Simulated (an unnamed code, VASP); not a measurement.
# One calculation of Os, two programs

The input INCAR:

```
SYSTEM = Os
PREC = Accurate
ENCUT = 520
EDIFF = 1E-6
ISMEAR = -1
SIGMA = 0.1
LREAL = .False.
LASPH = .True.
NELM = 100
ALGO = Normal
ISIF = 2
LWAVE = .False.
LCHARG = .True.
GGA = PS
LELF = .True.
LVHAR = .True.
NBANDS = 15
```

File KPOINTS:

```
regular mesh
0
Gamma
  22 22 12
  0 0 0
```

File POSCAR:

```
Os
1.0
    2.7302253436      0.0000000000      0.0000000000
   -1.3651126718      2.3644445056      0.0000000000
    0.0000000000      0.0000000000      4.3046376656
Os
2
Direct
    0.3333333333      0.6666666667      0.2500000000
    0.6666666667      0.3333333333      0.7500000000
```

Input for the unnamed code:

```yaml
crystal:
  lattice:
    - [2.7302253436, 0.0, 0.0]
    - [-1.3651126718, 2.3644445056, 0.0]
    - [0.0, 0.0, 4.3046376656]
  atoms:
    - { symbol: Os, position: [0.3333333333, 0.6666666667, 0.25] }
    - { symbol: Os, position: [0.6666666667, 0.3333333333, 0.75] }
hamiltonian:
  xc: pbesol
  pseudopotentials:
    kind: paw
    paw:
      Os: "pseudopotentials/Os.paw"
basis:
  ecutwfc: 420
  fft_grid_basis: typed
kpoints:
  mp_grid: { grid: [22, 22, 12], shift: [0, 0, 0] }
magnetization:
  spin_polarized: false
scf:
  occupations: { method: fermi_dirac, width: 0.1 }
output:
  stress: true
```

Alike in both runs: task single point; functional PBEsol; k mesh 22 × 22 × 12; occupations fermi-dirac, width 0.1 eV; no spin polarisation.

```csv
,VASP,unnamed code
version,VASP 6.6.1,unnamed code
potentials or method,"VASP PAW PBE potentials, release 64 (Os)","plane waves (420 eV) with PAW, scalar-relativistic"
plane-wave cutoff (eV),520,420
valence electrons in the cell,16,32
```

VASP gave:

* pressure (GPa): 0.5
* traceless stress, the component that is largest in VASP (GPa): 0.56

Task: Estimate the unnamed code's values.

Result: Pressure (GPa): 0.1; traceless stress, the component that is largest in VASP (GPa): 0.61.

VASP's potentials were made for PBE, not for PBEsol, and the unnamed code warns of the same on its side. VASP's potentials hold 16 valence electrons a cell and the unnamed code's 32, so a difference there can come from the potentials and not from the codes.

Neither program's run includes spin-orbit coupling.
